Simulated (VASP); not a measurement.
# GaAs (R3m) in VASP: a series of runs

Runs on GaAs. Level: PBEsol. Tasks: single point.

Program: VASP 6.6.1. These are calculated values, not measurements. Logs are shortened: lines on timing, memory, paths and dates and some standing lists are left out, and cuts for length are marked.

**1. The cell of the first run**

Symmetry: R3m, No. 160, trigonal system. Conventional cell: a = 4.011 Å, b = 4.011 Å, c = 9.751 Å, α = 90.00°, β = 90.00°, γ = 120.00°. Within 3.2 Å of Ga (site symmetry 3m) lie 4 As at 2.44 to 2.45 Å. As (site symmetry 3m) has 4 Ga at 2.44 to 2.45 Å within 3.2 Å.

**2. Single point, PBEsol, non-collinear spin, zero start, spin-orbit coupling (equal xy, yz and zx engineering shears of -0.5 %)**

Input file INCAR:

```
SYSTEM = GaAs
PREC = Accurate
ENCUT = 520
EDIFF = 1E-6
ISMEAR = -1
SIGMA = 0.01
LREAL = .FALSE.
LASPH = .TRUE.
NELM = 150
ALGO = Normal
ISIF = 2
LWAVE = .FALSE.
LCHARG = .FALSE.
MAGMOM = 0 0 0 0 0 0
LORBIT = 11
LSORBIT = .TRUE.
GGA_COMPAT = .FALSE.
LORBMOM = .TRUE.
GGA = PS
NBANDS = 30
```

Input file KPOINTS:

```
Automatic mesh
0
G
  8 8 8
  0 0 0
```

Input file POSCAR:

```
GaAs
1.0
   -0.0141452617      2.8219797018      2.8219797018
    2.8219797018     -0.0141452617      2.8219797018
    2.8219797018      2.8219797018     -0.0141452617
Ga As
1 1
Direct
    0.0003506978      0.0003506978      0.0003506978
    0.7496493022      0.7496493022      0.7496493022
```

Potentials or basis: VASP PAW PBE potentials, release 64 (Ga_d, As).

The run is started by

```
cat potpaw_PBE.64/Ga_d/POTCAR potpaw_PBE.64/As/POTCAR > POTCAR
mpirun -np 1 vasp_ncl > vasp.out
```

OUTCAR:

```text
SYSTEM = GaAs
   PREC = Accurate
   ENCUT = 520
   EDIFF = 1E-6
   ISMEAR = -1
   LREAL = .FALSE.
   LASPH = .TRUE.
   NELM = 150
   ISIF = 2
   LORBIT = 11
   LSORBIT = .TRUE.
   GGA = PS

 ion  position               nearest neighbor table
   1  0.000  0.000  0.000-   2 2.44   2 2.45   2 2.45   2 2.45
   2  0.750  0.750  0.750-   1 2.44   1 2.45   1 2.45   1 2.45

  LATTYP: Found a trigonal (rhomboedric) cell.
 ALAT       =     3.9909070351
 COS(alpha) =     0.4949812503

  Lattice vectors:

 A1 = (  -0.0141452617,   2.8219797018,   2.8219797018)
 A2 = (   2.8219797018,  -0.0141452617,   2.8219797018)
 A3 = (   2.8219797018,   2.8219797018,  -0.0141452617)

Analysis of symmetry for initial positions (statically):
=====================================================================
 Subroutine PRICEL returns:
 Original cell was already a primitive cell.

 Routine SETGRP: Setting up the symmetry group for a
 trigonal (rhombohedral) supercell.

 Subroutine GETGRP returns: Found  6 space group operations
 (whereof  6 operations were pure point group operations)
 out of a pool of 12 trial point group operations.

The static configuration has the point symmetry C_3v.

Analysis of symmetry for dynamics (positions and initial velocities):
=====================================================================
 Subroutine PRICEL returns:
 Original cell was already a primitive cell.

 Routine SETGRP: Setting up the symmetry group for a
 trigonal (rhombohedral) supercell.

 Subroutine GETGRP returns: Found  6 space group operations
 (whereof  6 operations were pure point group operations)
 out of a pool of 12 trial point group operations.

The dynamic configuration has the point symmetry C_3v.

Analysis of structural, dynamic, and magnetic symmetry:
=====================================================================
 Subroutine PRICEL returns:
 Original cell was already a primitive cell.

 Routine SETGRP: Setting up the symmetry group for a
 trigonal (rhombohedral) supercell.

 Subroutine GETGRP returns: Found  6 space group operations
 (whereof  6 operations were pure point group operations)
 out of a pool of 12 trial point group operations.

The overall configuration has the point symmetry C_3v.

 Subroutine INISYM returns: Found  6 space group operations
 (whereof  6 operations are pure point group operations),
 and found     1 'primitive' translations

----------------------------------------------------------------------------------------

                                     Primitive cell

[... 968 lines left out ...]
    total drift:                                0.000016      0.000016      0.000016

  FREE ENERGIE OF THE ION-ELECTRON SYSTEM (eV)
  ---------------------------------------------------
  free  energy   TOTEN  =        -9.1047448300 eV

  energy  without entropy=       -9.1047448297  energy(sigma->0) =       -9.10474483

 orbital moment (x)

 # of ion     p       d       tot
 ----------------------------------------
  1        -0.000   0.000  -0.000
  2         0.000  -0.000   0.000
 ----------------------------------------
            0.000  -0.000   0.000

 orbital moment (y)

 # of ion     p       d       tot
 ----------------------------------------
  1         0.000  -0.000  -0.000
  2        -0.000   0.000   0.000
 ----------------------------------------
           -0.000  -0.000  -0.000

 orbital moment (z)

 # of ion     p       d       tot
 ----------------------------------------
  1        -0.000  -0.000  -0.000
  2         0.000   0.000   0.000
 ----------------------------------------
           -0.000  -0.000  -0.000

 Spin-Orbit-Coupling matrix elements

 Ion:    1  E_soc:     -0.0120065
 l=   1
     0.0000000    -0.0011639    -0.0011639
    -0.0011639     0.0000000    -0.0011639
    -0.0011639    -0.0011639     0.0000000
 l=   2
     0.0000000    -0.0001666     0.0000000    -0.0001666    -0.0006706
    -0.0001666     0.0000000    -0.0005029    -0.0001666    -0.0001676
     0.0000000    -0.0005029     0.0000000    -0.0005029     0.0000000
    -0.0001666    -0.0001666    -0.0005029     0.0000000    -0.0001676
    -0.0006706    -0.0001676     0.0000000    -0.0001676     0.0000000
 l=   3
     0.0000000     0.0000000     0.0000000     0.0000000     0.0000000     0.0000000     0.0000000
     0.0000000     0.0000000     0.0000000     0.0000000     0.0000000     0.0000000     0.0000000
     0.0000000     0.0000000     0.0000000     0.0000000     0.0000000     0.0000000     0.0000000
     0.0000000     0.0000000     0.0000000     0.0000000     0.0000000     0.0000000     0.0000000
     0.0000000     0.0000000     0.0000000     0.0000000     0.0000000     0.0000000     0.0000000
     0.0000000     0.0000000     0.0000000     0.0000000     0.0000000     0.0000000     0.0000000
     0.0000000     0.0000000     0.0000000     0.0000000     0.0000000     0.0000000     0.0000000

 Ion:    2  E_soc:     -0.0240474
 l=   1
     0.0000000    -0.0040004    -0.0040004
    -0.0040004     0.0000000    -0.0040004
    -0.0040004    -0.0040004     0.0000000
 l=   2
     0.0000000    -0.0000036     0.0000000    -0.0000036    -0.0000039
    -0.0000036     0.0000000    -0.0000029    -0.0000036    -0.0000010
     0.0000000    -0.0000029     0.0000000    -0.0000029     0.0000000
    -0.0000036    -0.0000036    -0.0000029     0.0000000    -0.0000010
    -0.0000039    -0.0000010     0.0000000    -0.0000010     0.0000000
 l=   3
     0.0000000     0.0000000     0.0000000     0.0000000     0.0000000     0.0000000     0.0000000
     0.0000000     0.0000000     0.0000000     0.0000000     0.0000000     0.0000000     0.0000000
     0.0000000     0.0000000     0.0000000     0.0000000     0.0000000     0.0000000     0.0000000
     0.0000000     0.0000000     0.0000000     0.0000000     0.0000000     0.0000000     0.0000000
     0.0000000     0.0000000     0.0000000     0.0000000     0.0000000     0.0000000     0.0000000
     0.0000000     0.0000000     0.0000000     0.0000000     0.0000000     0.0000000     0.0000000
     0.0000000     0.0000000     0.0000000     0.0000000     0.0000000     0.0000000     0.0000000

 total charge

# of ion       s       p       d       tot
------------------------------------------
    1        0.883   0.801   9.994  11.678
    2        1.212   1.589   0.031   2.832
--------------------------------------------------
tot          2.095   2.390  10.025  14.510

 magnetization (x)

# of ion       s       p       d       tot
------------------------------------------
    1        0.000   0.000  -0.000   0.000
    2        0.000   0.000   0.000   0.000
--------------------------------------------------
tot          0.000   0.000  -0.000   0.000

 magnetization (y)

# of ion       s       p       d       tot
------------------------------------------
    1        0.000   0.000   0.000   0.000
    2        0.000   0.000   0.000   0.000
--------------------------------------------------
tot          0.000   0.000   0.000   0.000

 magnetization (z)

# of ion       s       p       d       tot
------------------------------------------
    1        0.000   0.000   0.000   0.000
    2        0.000   0.000  -0.000   0.000
--------------------------------------------------
tot          0.000   0.000  -0.000   0.000
```

Run time: 11 min. Hardware: 1 thread of Intel Xeon 8259CL, shared host; peak memory 0.44 GiB.

Results:

```yaml
Free_energy: -9.1047 eV
Pressure: 0.2 GPa
Net_moment: 0.00 μB per cell
Valence_electrons_inside_the_program's_atomic_spheres: Ga 11.68; As 2.83
```

Stress tensor (GPa, compression positive):
```
0.16 0.27 0.27
0.27 0.16 0.27
0.27 0.27 0.16
```

Moments on the atoms (μB; x, y, z):
```
Ga  0.00 0.00 0.00
As  0.00 0.00 0.00
```

Caveat: the cell differs from its parent crystal (equal xy, yz and zx engineering shears of -0.5 %); the PAW data sets were made with another functional, which shifts forces and pressure a little.

**3. Single point, PBEsol, non-collinear spin, zero start, spin-orbit coupling (equal xy, yz and zx engineering shears of +0.5 %)**

Input file INCAR:

```
SYSTEM = GaAs
ALGO = Normal
EDIFF = 1E-6
ENCUT = 520
GGA = PS
GGA_COMPAT = .False.
ISIF = 2
ISMEAR = -1
LASPH = .True.
LCHARG = .False.
LORBIT = 11
LORBMOM = .True.
LREAL = .False.
LSORBIT = .True.
LWAVE = .False.
MAGMOM = 0 0 0 0 0 0
NBANDS = 30
NELM = 150
PREC = Accurate
SIGMA = 0.01
```

Input file KPOINTS:

```
k-points
0
Gamma
  8 8 8
  0 0 0
```

Input file POSCAR:

```
GaAs
1.0
    0.0141452617      2.8361249634      2.8361249634
    2.8361249634      0.0141452617      2.8361249634
    2.8361249634      2.8361249634      0.0141452617
Ga As
1 1
Direct
   -0.0003403196     -0.0003403196     -0.0003403196
    0.7503403196      0.7503403196      0.7503403196
```

Potentials or basis: VASP PAW PBE potentials, release 64 (Ga_d, As).

The run is started by

```
cat potpaw_PBE.64/Ga_d/POTCAR potpaw_PBE.64/As/POTCAR > POTCAR
mpirun -np 1 vasp_ncl > vasp.out
```

OUTCAR:

```text
SYSTEM = GaAs
   EDIFF = 1E-6
   ENCUT = 520
   GGA = PS
   ISIF = 2
   ISMEAR = -1
   LASPH = .True.
   LORBIT = 11
   LREAL = .False.
   LSORBIT = .True.
   NELM = 150
   PREC = Accurate

 ion  position               nearest neighbor table
   1  1.000  1.000  1.000-   2 2.45   2 2.45   2 2.45   2 2.46
   2  0.750  0.750  0.750-   1 2.45   1 2.45   1 2.45   1 2.46

  LATTYP: Found a trigonal (rhomboedric) cell.
 ALAT       =     4.0109113309
 COS(alpha) =     0.5049812504

  Lattice vectors:

 A1 = (   0.0141452617,   2.8361249634,   2.8361249634)
 A2 = (   2.8361249634,   0.0141452617,   2.8361249634)
 A3 = (   2.8361249634,   2.8361249634,   0.0141452617)

Analysis of symmetry for initial positions (statically):
=====================================================================
 Subroutine PRICEL returns:
 Original cell was already a primitive cell.

 Routine SETGRP: Setting up the symmetry group for a
 trigonal (rhombohedral) supercell.

[... 1058 lines left out ...]
     0.0000000     0.0000000     0.0000000     0.0000000     0.0000000     0.0000000     0.0000000
     0.0000000     0.0000000     0.0000000     0.0000000     0.0000000     0.0000000     0.0000000
     0.0000000     0.0000000     0.0000000     0.0000000     0.0000000     0.0000000     0.0000000
     0.0000000     0.0000000     0.0000000     0.0000000     0.0000000     0.0000000     0.0000000
     0.0000000     0.0000000     0.0000000     0.0000000     0.0000000     0.0000000     0.0000000
     0.0000000     0.0000000     0.0000000     0.0000000     0.0000000     0.0000000     0.0000000

 Ion:    2  E_soc:     -0.0240471
 l=   1
     0.0000000    -0.0040003    -0.0040003
    -0.0040003     0.0000000    -0.0040003
    -0.0040003    -0.0040003     0.0000000
 l=   2
     0.0000000    -0.0000036     0.0000000    -0.0000036    -0.0000039
    -0.0000036     0.0000000    -0.0000029    -0.0000036    -0.0000010
     0.0000000    -0.0000029     0.0000000    -0.0000029     0.0000000
    -0.0000036    -0.0000036    -0.0000029     0.0000000    -0.0000010
    -0.0000039    -0.0000010     0.0000000    -0.0000010     0.0000000
 l=   3
     0.0000000     0.0000000     0.0000000     0.0000000     0.0000000     0.0000000     0.0000000
     0.0000000     0.0000000     0.0000000     0.0000000     0.0000000     0.0000000     0.0000000
     0.0000000     0.0000000     0.0000000     0.0000000     0.0000000     0.0000000     0.0000000
     0.0000000     0.0000000     0.0000000     0.0000000     0.0000000     0.0000000     0.0000000
     0.0000000     0.0000000     0.0000000     0.0000000     0.0000000     0.0000000     0.0000000
     0.0000000     0.0000000     0.0000000     0.0000000     0.0000000     0.0000000     0.0000000
     0.0000000     0.0000000     0.0000000     0.0000000     0.0000000     0.0000000     0.0000000

 total charge

# of ion       s       p       d       tot
------------------------------------------
    1        0.883   0.801   9.994  11.678
    2        1.212   1.589   0.031   2.832
--------------------------------------------------
tot          2.095   2.390  10.025  14.510

 magnetization (x)

# of ion       s       p       d       tot
------------------------------------------
    1       -0.000  -0.000   0.000  -0.000
    2        0.000  -0.000   0.000  -0.000
--------------------------------------------------
tot         -0.000  -0.000   0.000  -0.000

 magnetization (y)

# of ion       s       p       d       tot
------------------------------------------
    1        0.000   0.000   0.000   0.000
    2       -0.000   0.000   0.000  -0.000
--------------------------------------------------
tot         -0.000   0.000   0.000  -0.000

 magnetization (z)

# of ion       s       p       d       tot
------------------------------------------
    1        0.000  -0.000   0.000  -0.000
    2       -0.000   0.000   0.000  -0.000
--------------------------------------------------
tot         -0.000  -0.000   0.000  -0.000
```

OSZICAR:

```text
N       E                     dE             d eps       ncg     rms          rms(c)
DAV:   1     0.130056607881E+03    0.13006E+03   -0.82985E+03  7902   0.169E+03
DAV:   2     0.809029022159E+01   -0.12197E+03   -0.11527E+03  7568   0.439E+02
DAV:   3    -0.872044171836E+01   -0.16811E+02   -0.16580E+02  8514   0.116E+02
DAV:   4    -0.929495742662E+01   -0.57452E+00   -0.57338E+00  8594   0.230E+01
DAV:   5    -0.930474993166E+01   -0.97925E-02   -0.97913E-02  8332   0.300E+00    0.294E+00
DAV:   6    -0.913658843851E+01    0.16816E+00   -0.19988E-01 10674   0.987E+00    0.168E+00
DAV:   7    -0.910610840126E+01    0.30480E-01   -0.91493E-02  9662   0.257E+00    0.542E-01
DAV:   8    -0.910463827824E+01    0.14701E-02   -0.15441E-02  9246   0.192E+00    0.141E-01
DAV:   9    -0.910469532336E+01   -0.57045E-04   -0.17878E-03  9544   0.867E-01    0.637E-02
DAV:  10    -0.910472006965E+01   -0.24746E-04   -0.21883E-04  8366   0.138E-01    0.268E-02
DAV:  11    -0.910473205661E+01   -0.11987E-04   -0.22773E-05 10308   0.640E-02    0.133E-02
DAV:  12    -0.910474190099E+01   -0.98444E-05   -0.13252E-05  8150   0.279E-02    0.470E-03
DAV:  13    -0.910474191759E+01   -0.16604E-07   -0.41069E-07  6164   0.775E-03
   1 F= -.91047419E+01 E0= -.91047419E+01  d E =-.256867E-09  mag=     0.0000    -0.0000    -0.0000
```

Wall time 11 min (1 thread of Intel Xeon 8259CL, shared host); peak memory 0.44 GiB.

Results:

```
Free energy                                           : -9.1047 eV
Pressure                                              : 0.2 GPa
Net moment                                            : 0.00 μB per cell
Valence electrons inside the program's atomic spheres : Ga 11.68; As 2.83
```

Stress tensor (GPa, compression positive):
```
 0.16 -0.28 -0.28
-0.28  0.16 -0.28
-0.28 -0.28  0.16
```

Moments on the atoms (μB; x, y, z):
```
Ga  0.00 0.00 0.00
As  0.00 0.00 0.00
```

Caveat: the cell differs from its parent crystal (equal xy, yz and zx engineering shears of +0.5 %); the PAW data sets were made with another functional, which shifts forces and pressure a little.

(Continued in part 2 of 2.)
